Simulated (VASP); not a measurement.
Write the native input for VASP 6.6.1 that does the following.

| Property | Result |
| --- | --- |
| Task | single point |
| Functional | B3LYP5 |
| Potentials or basis | VASP PAW PBE potentials, release 64 (Bi_d) |
| Cutoff | 520 eV |
| k mesh | 5 × 5 × 5 |
| Occupations | fermi-dirac, width 0.05 eV |
| Spin | no spin polarisation |
| Dipole correction | no |
| Grid for exact exchange (PRECFOCK) | Normal |
| Further INCAR settings | ALGO = Normal; EDIFF = 1e-06; NBANDS = 14 |
| Share of exact exchange | 0.2 |

Crystal: Bi.

```
Bi
1.0
    -1.98143    1.98143    1.98143
     1.98143   -1.98143    1.98143
     1.98143    1.98143   -1.98143
Bi
1
Direct
  0.00000 0.00000 0.00000
```

This isn't the form of Bi at room conditions, which is rhombohedral.

One way to write it, as run:

POSCAR

```
Bi
1.0
   -1.9814305318      1.9814305318      1.9814305318
    1.9814305318     -1.9814305318      1.9814305318
    1.9814305318      1.9814305318     -1.9814305318
Bi
1
Direct
    0.0000000000      0.0000000000      0.0000000000
```

INCAR.step1

```
PREC = Accurate
ENCUT = 520
EDIFF = 1E-5
ISMEAR = -1
SIGMA = 0.05
LREAL = False
LASPH = True
NELM = 80
ALGO = Normal
ISIF = 2
LWAVE = True
LCHARG = False
GGA = PE
NBANDS = 14
```

INCAR.step2

```
PREC = Accurate
ENCUT = 520
EDIFF = 1E-6
ISMEAR = -1
SIGMA = 0.05
LREAL = False
LASPH = True
NELM = 80
ALGO = Normal
ISIF = 2
LWAVE = False
LCHARG = False
GGA = B5
LHFCALC = True
AEXX = 0.2
AGGAX = 0.72
AGGAC = 0.81
ALDAC = 0.19
PRECFOCK = Normal
ISTART = 1
NBANDS = 14
```

KPOINTS

```
Automatic mesh
0
Gamma
  5 5 5
```

Potentials or basis: VASP PAW PBE potentials, release 64 (Bi_d).

Launch:

```bash
$ cat potpaw_PBE.64/Bi_d/POTCAR > POTCAR
$ cp INCAR.step1 INCAR
$ mpirun -np 1 vasp_std > vasp.out
$ cp INCAR.step2 INCAR
$ mpirun -np 1 vasp_std > vasp.out
```

It gave:

```yaml
Pressure: 2.0 GPa
Band_gap_on_the_k_mesh: zero (an odd number of electrons rules out a gap without spin polarisation)
```

Caveat: the k points lie up to 0.45 Å⁻¹ apart, too coarse for converged energies and pressures of a metal; the PAW data sets were made with another functional, which shifts forces and pressure a little; spin-orbit coupling is left out, which moves the levels of the heavy elements.

Wall time 7.6 min on 1 thread of Intel(R) Xeon(R) 6975P-C (Granite Rapids), with other jobs on the host, peak memory 0.16 GiB.
